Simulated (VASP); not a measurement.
Runs of VASP 6.6.1 on SnO2. The structure is that of space group P6_3/mmc (No. 194), or close to it. The cells are those of the table. 

| cell | gap on the mesh (eV) | pressure (GPa) | largest force (eV/Å) |
| --- | --- | --- | --- |
| a = 3.340, b = 3.340, c = 10.122 Å, angles 90.0, 90.0, 120.0°, 6 atoms | 1.26 | -9.0 | 0.40 |
| a = 3.105, b = 3.105, c = 10.610 Å, angles 90.0, 90.0, 120.0°, 6 atoms | 2.75 | 10.7 | 0.43 |
| a = 3.209, b = 3.209, c = 10.967 Å, angles 90.0, 90.0, 120.0°, 6 atoms | 2.14 | -3.7 | 0.71 |
| a = 3.296, b = 3.296, c = 10.396 Å, angles 90.0, 90.0, 120.0°, 6 atoms | 1.58 | -7.3 | 0.48 |
| a = 3.189, b = 3.189, c = 10.058 Å, angles 90.0, 90.0, 120.0°, 6 atoms | 2.15 | 5.5 | 0.56 |
| a = 3.147, b = 3.147, c = 10.331 Å, angles 90.0, 90.0, 120.0°, 6 atoms | 2.47 | 8.1 | 0.51 |
| a = 3.168, b = 3.168, c = 10.193 Å, angles 90.0, 90.0, 120.0°, 6 atoms | 2.31 | 6.8 | 0.54 |
| a = 3.295, b = 3.295, c = 10.602 Å, angles 90.0, 90.0, 120.0°, 6 atoms | (a) | -8.3 | 0.69 |
| a = 3.232, b = 3.232, c = 9.793 Å, angles 90.0, 90.0, 120.0°, 6 atoms | 1.81 | (b) | 0.58 |
| a = 3.252, b = 3.252, c = 10.677 Å, angles 90.0, 90.0, 120.0°, 6 atoms | 1.87 | -5.5 | 0.58 |

Alike in all rows: task single point; level PBE+D3(BJ); potentials or basis VASP PAW PBE potentials, release 64 (Sn_d, O); no spin polarisation; k mesh 12 × 12 × 4; cutoff (eV) 520; smearing gaussian 0.05 eV.

**Question.** Estimate the missing entries.

**Answer.** (a) 1.63; (b) 3.0.

Caveats: spin-orbit coupling is left out, which moves the levels of the heavy elements; the cell stands under tension (at least some runs); the cell stands under pressure (at least some runs); the stress differs along the axes, from -12 to -2 GPa (at least some runs); the stress differs along the axes, from 2 to 15 GPa (at least some runs); the stress differs along the axes, from -9 to -3 GPa (at least some runs); the stress differs along the axes, from 3 to 10 GPa (at least some runs).

A k mesh can miss the band edges, and the runs leave out spin-orbit coupling on Sn.

Timing: 10 timed runs behind this (PBE+D3(BJ) single point; inputs of 6 atoms) took 1.8 to 6.2 min of wall time each (median 3.6 min), on one MPI rank of virtual AMD Turin. Launch command: `mpirun -np 1 vasp_std > vasp.out`. The hosts were shared with other jobs, which can slow a run.
